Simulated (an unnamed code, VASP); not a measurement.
MoSe2: VASP beside the unnamed code

Contents of INCAR:

```
SYSTEM = MoSe2
PREC = Accurate
ENCUT = 400
EDIFF = 1E-6
ISMEAR = 0
SIGMA = 0.02
LREAL = .FALSE.
LASPH = .TRUE.
NELM = 120
ALGO = Normal
ISIF = 2
LWAVE = .FALSE.
LCHARG = .TRUE.
LDIPOL = .TRUE.
IDIPOL = 3
DIPOL = 0.5 0.5 0.500
GGA = PE
IVDW = 12
LELF = .TRUE.
LVHAR = .TRUE.
LVACPOTAV = .TRUE.
NBANDS = 20
GGA_COMPAT = .FALSE.
NELMDL = -8
```

File KPOINTS:

```
Automatic mesh
0
G
  9 9 1
  0 0 0
```

The input POSCAR:

```
MoSe2
1.0
    3.2380000000      0.0000000000      0.0000000000
   -1.6190000000      2.8041902575      0.0000000000
    0.0000000000      0.0000000000     32.6832869434
Se Mo
2 1
Direct
    0.3333333333      0.6666666667      0.4460772329
    0.3333333333      0.6666666667      0.5538999254
    0.0000000000      0.0000000000      0.4999876001
```

Input for the unnamed code:

```yaml
crystal:
  lattice:
    - [3.238, 0.0, 0.0]
    - [-1.619, 2.8041902575, 0.0]
    - [0.0, 0.0, 32.6832869434]
  atoms:
    - { symbol: Se, position: [0.3333333333, 0.6666666667, 0.4460772329] }
    - { symbol: Mo, position: [0.0, 0.0, 0.4999876001] }
    - { symbol: Se, position: [0.3333333333, 0.6666666667, 0.5538999254] }
  periodic: [true, true, false]
basis:
  precision: f64
kpoints:
  mp_grid: { grid: [9, 9, 1] }
hamiltonian:
  xc: pbe
  pseudopotentials: { kind: paw, paw: { folder: soft_1 } }
  dispersion: d3bj
scf:
  occupations: { method: gaussian, width: 0.02 }
  eigensolver: { kind: davidson }
  lower_state_search: "off"
output:
  forces: true
  eigenvalues: true
  stress: true
```

Alike in both runs: task single point; functional PBE; dispersion D3(BJ); k mesh 9 × 9 × 1; occupations gaussian, width 0.02 eV; no spin polarisation.

```csv
,VASP,unnamed code
version,VASP 6.6.1,unnamed code
potentials or method,"VASP PAW PBE potentials, release 64 (Se, Mo_sv)","scalar-relativistic, plane waves, PAW"
plane-wave cutoff (eV),400,420
valence electrons in the cell,26,46
```

|  | VASP | unnamed code | unnamed code less VASP |
| --- | --- | --- | --- |
| gap on the k mesh at the Fermi level (eV) | 1.34 | 1.34 | -0.002 |
| rms of the force components (eV/Å) | 0.487 | 0.503 | +0.0167 |

VASP's potentials hold 26 valence electrons a cell and the unnamed code's 46, so a difference there can come from the potentials and not from the codes. The unnamed code's warnings: structure snapped to symmetry.

Cost of the runs:

|  | VASP | unnamed code |
| --- | --- | --- |
| wall time | not given | 18 s |
| run on | 1 core | 2 threads |
| processor | AMD EPYC 9R45 (Zen 5) | Arm Neoverse N1 |
| launch command | `mpirun -np 1 vasp_std > vasp.out` | `dft run input.yaml --threads 2 --pin off --max-ram 6144MiB --backend cpu --events-out ev --progress --plain --runs-dir out` |

Each run was timed once on a host shared with other jobs, which can slow it. A time includes anything else that the run computed. The unnamed code was a development build.
